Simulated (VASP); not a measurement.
SiC:

```
Si C
1.0
     0.00000    2.17900    2.17900
     2.17900    0.00000    2.17900
     2.17900    2.17900    0.00000
Si C
1 1
Cartesian
  0.0000 0.0000 0.0000
  3.2685 3.2685 3.2685
```

| Quantity | Value |
| --- | --- |
| Program | VASP 6.6.1 |
| Task | relaxation of cell and atoms |
| Functional | LDA |
| Potentials or basis | VASP PAW LDA potentials, release 64 (Si, C) |
| Cutoff | 600 eV |
| k mesh | 16 × 16 × 16 |
| Occupations | fermi-dirac, width 0.08 eV |
| Spin | no spin polarisation |

At the start: pressure -4.2 GPa; volume 10.35 Å³/atom.

Q: Where does the relaxation end?

A: Over 3 steps the energy falls by 2.6 meV/atom and the volume is 10.15 Å³/atom (-1.9 %); space group F-43m (No. 216, to 0.1 Å) before and after.

Step by step:
```tsv
step	energy change (eV)	largest force (eV/Å)	pressure (GPa)	volume (Å³)
1	0.0000	0.0000	-4.19	20.69
2	0.0009	0.0000	4.84	19.89
3	-0.0052	0.0000	-0.02	20.30
```

Final structure:
```xyz
2
Lattice="0.0000 2.1653 2.1653 2.1653 0.0000 2.1653 2.1653 2.1653 0.0000" Properties=species:S:1:pos:R:3 pbc="T T T"
Si    0.0000    0.0000    0.0000
C     3.2479    3.2479    3.2479
```

The LDA cell relaxation behind this (2 atoms in its input) needed 41 s on one MPI rank of Intel Xeon (Emerald Rapids). The command was `mpirun -np 1 vasp_std > vasp.out`. The host was shared with other jobs.
